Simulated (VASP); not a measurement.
# CdS (P3m1) in VASP: settings compared

CdS is run at these levels: r2SCAN, B3LYP; tasks: single point.

Program: VASP 6.6.1. These are calculated values, not measurements. Logs are shortened: lines on timing, memory, paths and dates and some standing lists are left out, and cuts for length are marked.

### 1 The cell of the first run

Symmetry: P3m1, No. 156, trigonal system. Conventional cell: a = 4.261 Å, b = 4.261 Å, c = 5.804 Å, α = 90.00°, β = 90.00°, γ = 120.00°. Cd (site symmetry 3m) has 3 S at 2.46 Å within 3.2 Å. Within 3.2 Å of S (site symmetry 3m) lie 3 Cd at 2.46 Å.

### 2 Single point, r2SCAN

Input file POSCAR:

```
CdS
1.0
    4.2611700000      0.0000000000      0.0000000000
   -2.1305850000      3.6902814698      0.0000000000
    0.0000000000      0.0000000000      5.8041730000
Cd S
1 1
Direct
    0.0000000000      0.0000000000      0.4426920000
    0.6666666667      0.3333333333      0.4343080000
```

Input file INCAR.step1:

```
SYSTEM = CdS
PREC = Accurate
ENCUT = 550
ISMEAR = 0
SIGMA = 0.01
LREAL = .False.
LASPH = .True.
NELM = 120
NBANDS = 16
GGA = PE
ALGO = Normal
EDIFF = 1E-5
LWAVE = .True.
LCHARG = .False.
GGA_COMPAT = .False.
```

Input file INCAR.step2:

```
SYSTEM = CdS
PREC = Accurate
ENCUT = 550
EDIFF = 1E-6
ISMEAR = 0
SIGMA = 0.01
LREAL = .False.
LASPH = .True.
NELM = 120
ALGO = Normal
ISIF = 2
LWAVE = .False.
LCHARG = .True.
METAGGA = R2SCAN
LMIXTAU = .True.
LELF = .True.
LVHAR = .True.
NBANDS = 16
ISTART = 1
GGA_COMPAT = .False.
```

Input file KPOINTS:

```
Automatic mesh
0
Gamma
  6 6 2
  0 0 0
```

Potentials or basis: VASP PAW PBE potentials, release 64 (Cd, S).

Command:

```sh
> cat potpaw_PBE.64/Cd/POTCAR potpaw_PBE.64/S/POTCAR > POTCAR
> cp INCAR.step1 INCAR
> mpirun -np 1 vasp_std > vasp.out
> cp INCAR.step2 INCAR
> mpirun -np 1 vasp_std > vasp.out
```

OUTCAR:

```text
SYSTEM = CdS
   PREC = Accurate
   ENCUT = 550
   EDIFF = 1E-6
   ISMEAR = 0
   LREAL = .False.
   LASPH = .True.
   NELM = 120
   ISIF = 2
   METAGGA = R2SCAN
   ISTART = 1

 ion  position               nearest neighbor table
   1  0.000  0.000  0.443-   2 2.46   2 2.46   2 2.46
   2  0.667  0.333  0.434-   1 2.46   1 2.46   1 2.46

  LATTYP: Found a hexagonal cell.
 ALAT       =     4.2611700000
 C/A-ratio  =     1.3621078248

  Lattice vectors:

 A1 = (   4.2611700000,   0.0000000000,   0.0000000000)
 A2 = (  -2.1305850000,   3.6902814698,   0.0000000000)
 A3 = (   0.0000000000,   0.0000000000,   5.8041730000)

Analysis of symmetry for initial positions (statically):
=====================================================================
 Subroutine PRICEL returns:
 Original cell was already a primitive cell.

 Routine SETGRP: Setting up the symmetry group for a
 hexagonal supercell.

 Subroutine GETGRP returns: Found  6 space group operations
 (whereof  6 operations were pure point group operations)
 out of a pool of 24 trial point group operations.

The static configuration has the point symmetry C_3v.

Analysis of symmetry for dynamics (positions and initial velocities):
=====================================================================
 Subroutine PRICEL returns:
 Original cell was already a primitive cell.

 Routine SETGRP: Setting up the symmetry group for a
 hexagonal supercell.

 Subroutine GETGRP returns: Found  6 space group operations
 (whereof  6 operations were pure point group operations)
 out of a pool of 24 trial point group operations.

The dynamic configuration has the point symmetry C_3v.

 Subroutine INISYM returns: Found  6 space group operations
 (whereof  6 operations are pure point group operations),
 and found     1 'primitive' translations

----------------------------------------------------------------------------------------

                                     Primitive cell

  volume of cell :      91.2701

  direct lattice vectors                    reciprocal lattice vectors
     4.261170000  0.000000000  0.000000000     0.234677330  0.135491020  0.000000000
    -2.130585000  3.690281470  0.000000000     0.000000000  0.270982040  0.000000000
     0.000000000  0.000000000  5.804173000     0.000000000  0.000000000  0.172289834

  length of vectors
     4.261170000  4.261170000  5.804173000     0.270982040  0.270982040  0.172289834

  position of ions in fractional coordinates (direct lattice)
     0.000000000  0.000000000  0.442692000
     0.666666667  0.333333333  0.434308000

  ion indices of the primitive-cell ions
   primitive index   ion index
                 1           1
                 2           2

----------------------------------------------------------------------------------------

 KPOINTS: Automatic mesh

Automatic generation of k-mesh.
 Grid dimensions read from file:
 generate k-points for:    6    6    2

 Generating k-lattice:

  Cartesian coordinates                     Fractional coordinates (reciprocal lattice)
     0.039112888  0.022581837  0.000000000     0.166666667  0.000000000  0.000000000
     0.000000000  0.045163673  0.000000000     0.000000000  0.166666667  0.000000000
     0.000000000  0.000000000  0.086144917     0.000000000  0.000000000  0.500000000

  Length of vectors
     0.045163673  0.045163673  0.086144917

  Shift w.r.t. Gamma in fractional coordinates (k-lattice)
     0.000000000  0.000000000  0.000000000

 Subroutine IBZKPT returns following result:
 ===========================================

 Found     14 irreducible k-points:

 Following reciprocal coordinates:
            Coordinates               Weight
  0.000000  0.000000  0.000000      1.000000
  0.166667  0.000000  0.000000      6.000000
  0.333333  0.000000  0.000000      6.000000
  0.500000  0.000000  0.000000      3.000000
  0.166667  0.166667  0.000000      6.000000
  0.333333  0.166667  0.000000     12.000000
  0.333333  0.333333  0.000000      2.000000
  0.000000  0.000000  0.500000      1.000000
  0.166667  0.000000  0.500000      6.000000
  0.333333  0.000000  0.500000      6.000000
  0.500000  0.000000  0.500000      3.000000
  0.166667  0.166667  0.500000      6.000000
  0.333333  0.166667  0.500000     12.000000
  0.333333  0.333333  0.500000      2.000000
   k-points           NKPTS =     14   k-points in BZ     NKDIM =     14   number of bands    NBANDS=     16
   number of dos      NEDOS =    301   number of ions     NIONS =      2
   total plane-waves  NPLWV =  62208
   dimension x,y,z NGX =    36 NGY =   36 NGZ =   48
   dimension x,y,z NGXF=    72 NGYF=   72 NGZF=   96
   ions per type =               1   1
   NGX,Y,Z   is equivalent  to a cutoff of  14.05, 14.05, 13.75 a.u.
   NGXF,Y,Z  is equivalent  to a cutoff of  28.09, 28.09, 27.50 a.u.
 SYSTEM =  CdS
   PREC   = accura    normal or accurate (medium, high low for compatibility)
   ISTART =      1    job   : 0-new  1-cont  2-samecut
   ICHARG =      0    charge: 1-file 2-atom 10-const
   ISPIN  =      1    spin polarized calculation?
   LNONCOLLINEAR =      F non collinear calculations
   LSORBIT =      F    spin-orbit coupling
   LASPH  =      T    aspherical Exc in radial PAW
   ENCUT  =  550.0 eV  40.42 Ry    6.36 a.u.   8.15  8.15 11.10*2*pi/ulx,y,z
   NELM   =    120;   NELMIN=  2; NELMDL=  0     # of ELM steps
   EDIFF  = 0.1E-05   stopping-criterion for ELM
   LREAL  =      F    real-space projection
   EDIFFG = 0.1E-04   stopping-criterion for IOM
   NSW    =      0    number of steps for IOM
   IBRION =     -1    ionic relax: 0-MD 1-quasi-New 2-CG
   NFREE  =      0    steps in history (QN), initial steepest desc. (CG)
   ISIF   =      2    stress and relaxation
   ISYM   =      2    0-nonsym 1-usesym 2-fastsym
   POTIM  = 0.5000    time-step for ionic-motion
   TEBEG  =    0.0;   TEEND  =   0.0 temperature during run
   PSTRESS=    0.0 pullay stress
   NELECT =      18.0000    total number of electrons
   NUPDOWN=      -1.0000    fix difference up-down
   EMIN   =  10.00;   EMAX   =-10.00  energy-range for DOS
   EFERMI =   0.00;   METHOD = LEGACY
   ISMEAR =     0;   SIGMA  =   0.01  broadening in eV -4-tet -1-fermi 0-gaus
   EFERMI_NEDOS =   21; number of points for ismear=-14 and -15
   IALGO  =     38    algorithm
   IMIX   =      4    mixing-type and parameters
     AMIX     =   0.40;   BMIX     =  1.00
     AMIX_MAG =   1.60;   BMIX_MAG =  1.00
  volume/ion in A,a.u.               =      45.64       307.96
  Fermi-wavevector in a.u.,A,eV,Ry     =   0.952919  1.800756 12.354840  0.908055
  Thomas-Fermi vector in A             =   2.081527
   LORBIT       =      0    0 simple, 1 ext, 2 COOP (PROOUT), +10 PAW based schemes
   METAGGA = R2SCAN    functional components
   LHFCALC =     F    Hartree Fock is set to
   AEXX    =    0.0000 exact exchange contribution
   IVDW    =     0    specifies the selected vdW correction
   LEPSILON=     F    determine dielectric tensor
   LRPA    =     F    only Hartree local field effects (RPA)
 non-spin polarized calculation
 Gauss-broadening in eV      SIGMA  =   0.01
  energy-cutoff  :      550.00
  volume of cell :       91.27
 maximum number of plane-waves:      2700
 NGX is ok and might be reduce to    36

 number of electron      17.9999999 magnetization

 Free energy of the ion-electron system (eV)
  ---------------------------------------------------
  ext. energy  EPLUGINS =         0.00000000
  ---------------------------------------------------
  free energy    TOTEN  =       -29.02277303 eV

  energy without entropy =      -29.02277303  energy(sigma->0) =      -29.02277303

 E-fermi :  -2.2932     XC(G=0):  -6.4611

 val. band max:       -2.3367728301   @ k =   0.0000   0.0000   0.5000
 cond. band min:      -0.4359373109   @ k =   0.0000   0.0000   0.0000
 fundamental gap:      1.9008355192
 Fermi energy:        -2.2932477940

 k-point     1 :       0.0000    0.0000    0.0000
  band No.  band energies     occupation
      1     -14.4538      2.00000
      2     -10.2288      2.00000
      3     -10.2288      2.00000
      4      -9.7111      2.00000
      5      -9.7111      2.00000
      6      -9.5145      2.00000
[... 8 lines left out ...]
     15       9.0796      0.00000
     16       9.9568      0.00000

 k-point     2 :       0.1667    0.0000    0.0000
  band No.  band energies     occupation
      1     -14.3700      2.00000
      2     -10.1876      2.00000
      3     -10.1560      2.00000
      4      -9.7407      2.00000
      5      -9.7152      2.00000
      6      -9.4798      2.00000
[... 8 lines left out ...]
     15       9.6642      0.00000
     16       9.8653      0.00000

 k-point     3 :       0.3333    0.0000    0.0000
  band No.  band energies     occupation
      1     -14.2009      2.00000
      2     -10.0516      2.00000
      3      -9.9999      2.00000
      4      -9.7972      2.00000
      5      -9.7232      2.00000
      6      -9.3821      2.00000
[... 8 lines left out ...]
     15       8.1918      0.00000
     16       8.8060      0.00000

 k-point     4 :       0.5000    0.0000    0.0000
  band No.  band energies     occupation
      1     -14.1161      2.00000
      2      -9.9541      2.00000
      3      -9.9158      2.00000
      4      -9.8241      2.00000
      5      -9.7271      2.00000
      6      -9.2932      2.00000
[... 8 lines left out ...]
     15       8.4151      0.00000
     16       8.9954      0.00000
[... 134 lines left out ...]
 k-point    12 :       0.1667    0.1667    0.5000
  band No.  band energies     occupation
      1     -14.2403      2.00000
      2     -10.1235      2.00000
      3     -10.0151      2.00000
      4      -9.7814      2.00000
      5      -9.7256      2.00000
      6      -9.4000      2.00000
[... 8 lines left out ...]
     15       7.5515      0.00000
     16       8.2809      0.00000

 k-point    13 :       0.3333    0.1667    0.5000
  band No.  band energies     occupation
      1     -14.1138      2.00000
      2     -10.0159      2.00000
      3      -9.8947      2.00000
      4      -9.8169      2.00000
      5      -9.7376      2.00000
      6      -9.2462      2.00000
[... 8 lines left out ...]
     15       8.6628      0.00000
     16       8.8113      0.00000

 k-point    14 :       0.3333    0.3333    0.5000
  band No.  band energies     occupation
      1     -14.0720      2.00000
      2      -9.9885      2.00000
      3      -9.8848      2.00000
      4      -9.8184      2.00000
      5      -9.7520      2.00000
      6      -9.1145      2.00000
[... 8 lines left out ...]
     15       7.6135      0.00000
     16       9.1113      0.00000

------------------------ aborting loop because EDIFF is reached ----------------------------------------

  FORCE on cell =-STRESS in cart. coord.  units (eV):
  Direction    XX          YY          ZZ          XY          YZ          ZX
  --------------------------------------------------------------------------------------
  -------------------------------------------------------------------------------------
  Total       -0.5627632     -0.5627632     -0.0291784     -0.0000000      0.0000000     -0.0000000
  in kB       -9.8788765     -9.8788765     -0.5122043     -0.0000000      0.0000000     -0.0000000
  external PRESSURE =      -6.7566524 kB  Pullay stress =       0.0000000 kB

 VOLUME and BASIS-vectors are now :
 -----------------------------------------------------------------------------
  energy-cutoff  :      550.00
  volume of cell :       91.27
      direct lattice vectors                 reciprocal lattice vectors
     4.261170000  0.000000000  0.000000000     0.234677330  0.135491020  0.000000000
    -2.130585000  3.690281470  0.000000000     0.000000000  0.270982040  0.000000000
     0.000000000  0.000000000  5.804173000     0.000000000  0.000000000  0.172289834

 POSITION                                       TOTAL-FORCE (eV/Angst)
 -----------------------------------------------------------------------------------
      0.00000      0.00000      2.56946        -0.000000      0.000000     -0.013189
      2.13059      1.23009      2.52080         0.000000     -0.000000      0.013189
 -----------------------------------------------------------------------------------
    total drift:                                0.000000     -0.000000      0.000145

  FREE ENERGIE OF THE ION-ELECTRON SYSTEM (eV)
  ---------------------------------------------------
  free  energy   TOTEN  =       -29.0227730316 eV

  energy  without entropy=      -29.0227730316  energy(sigma->0) =      -29.02277303
```

Wall time 43 s (1 thread of Intel Xeon 6975P-C (Granite Rapids), shared host); peak memory 0.26 GiB.

What came out:

| Property | Result |
| --- | --- |
| Free energy | -29.0228 eV |
| Pressure | -0.7 GPa |
| Largest force | 0.013 eV/Å |
| Band gap on the k mesh | 1.90 eV |

Forces on the atoms (eV/Å):
```
Cd   0.000  0.000 -0.013
S    0.000  0.000  0.013
```

Caveat: the k points lie up to 0.54 Å⁻¹ apart; the PAW data sets were made with another functional, which shifts forces and pressure a little.

### 3 Single point, r2SCAN

POSCAR is that of step 2.

Input file INCAR.step1:

```
  PREC = Accurate
  ENCUT = 550
  ISMEAR = 0
  SIGMA = 0.01
  LREAL = False
  LASPH = True
  NELM = 120
  NBANDS = 16
  GGA = PE
  ALGO = Normal
  EDIFF = 1E-5
  LWAVE = True
  LCHARG = False
  GGA_COMPAT = False
```

Input file INCAR.step2:

```
  PREC = Accurate
  ENCUT = 550
  EDIFF = 1E-6
  ISMEAR = 0
  SIGMA = 0.01
  LREAL = False
  LASPH = True
  NELM = 120
  ALGO = Normal
  ISIF = 2
  LWAVE = False
  LCHARG = True
  METAGGA = R2SCAN
  LMIXTAU = True
  LELF = True
  LVHAR = True
  NBANDS = 16
  ISTART = 1
  GGA_COMPAT = False
```

Input file KPOINTS:

```
Automatic mesh
0
Gamma
  6 6 2
```

Potentials or basis: VASP PAW PBE potentials, release 64 (Cd, S).

Command:

```sh
> cat potpaw_PBE.64/Cd/POTCAR potpaw_PBE.64/S/POTCAR > POTCAR
> cp INCAR.step1 INCAR
> mpirun -np 1 vasp_std > vasp.out
> cp INCAR.step2 INCAR
> mpirun -np 1 vasp_std > vasp.out
```

It took 44 s on 1 thread of Intel Xeon 6975P-C (Granite Rapids), shared host; peak memory 0.26 GiB.

It converged, with:

* Free energy: -29.0228 eV
* Pressure: -0.7 GPa
* Largest force: 0.013 eV/Å
* Band gap on the k mesh: 1.90 eV

Forces in eV/Å, atoms in the order of the input:
```
Cd   0.000  0.000 -0.013
S    0.000  0.000  0.013
```

Stress tensor (GPa, compression positive):
```
-0.99  0.00  0.00
 0.00 -0.99  0.00
 0.00  0.00 -0.05
```

Levels at points of the mesh, in eV from the valence-band top:
```csv
k point,band 6,band 7,band 8,band 9,band 10,band 11,band 12,band 13
"(0.00, 0.00, 0.00)",-7.18,-1.12,0.00,0.00,1.90,5.90,7.42,7.42
"(0.50, 0.00, 0.00)",-6.96,-3.62,-1.34,-0.22,4.11,5.58,7.09,7.85
"(0.00, 0.00, 0.50)",-7.17,-1.33,0.00,0.00,2.23,5.37,7.48,7.48
"(0.50, 0.00, 0.50)",-6.96,-3.59,-1.33,-0.33,4.29,4.60,8.11,8.53
```

Caveat: the k points lie up to 0.54 Å⁻¹ apart; the PAW data sets were made with another functional, which shifts forces and pressure a little.

(Part 1 of 2 ends here.)
